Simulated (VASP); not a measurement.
Cs: single point with revPBE

The system is Cs.

```
Cs
1.0
    10.13519    0.00000    0.00000
     0.00000   10.13519    0.00000
     0.00000    0.00000   10.13519
Cs
8
Direct
  0.00000 0.00000 0.00000
  0.50000 0.50000 0.50000
  0.25000 0.00000 0.50000
  0.75000 0.00000 0.50000
  0.50000 0.25000 0.00000
  0.50000 0.75000 0.00000
  0.00000 0.50000 0.25000
  0.00000 0.50000 0.75000
```

```json
{
  "Program": "VASP 6.6.1",
  "Task": "single point",
  "Functional": "revPBE",
  "Potentials or basis": "VASP PAW PBE potentials, release 64 (Cs_sv)",
  "Cutoff": "520 eV",
  "k mesh": "3 × 3 × 3",
  "Occupations": "fermi-dirac, width 0.1 eV",
  "Spin": "no spin polarisation",
  "Dipole correction": "no",
  "Further INCAR settings": "ALGO = Normal; EDIFF = 1e-06; NBANDS = 46"
}
```

The pressure is 0.0 GPa and the band gap on the k mesh is zero (bands 36 and 37 overlap by 0.02 eV).

Levels at points of the mesh, in eV from the Fermi level:
| k point | band 33 | band 34 | band 35 | band 36 | band 37 | band 38 | band 39 | band 40 |
| --- | --- | --- | --- | --- | --- | --- | --- | --- |
| (0.00, 0.00, 0.00) | -1.56 | -0.11 | -0.11 | -0.07 | 0.22 | 0.22 | 0.22 | 0.91 |

Run time: 100 s on 1 thread of AMD EPYC 9R45 96-Core Processor (Zen 5), on a shared host, peak memory 0.91 GiB.

Caveat: the PAW data sets were made with another functional, which shifts forces and pressure a little; spin-orbit coupling is left out, which moves the levels of the heavy elements.
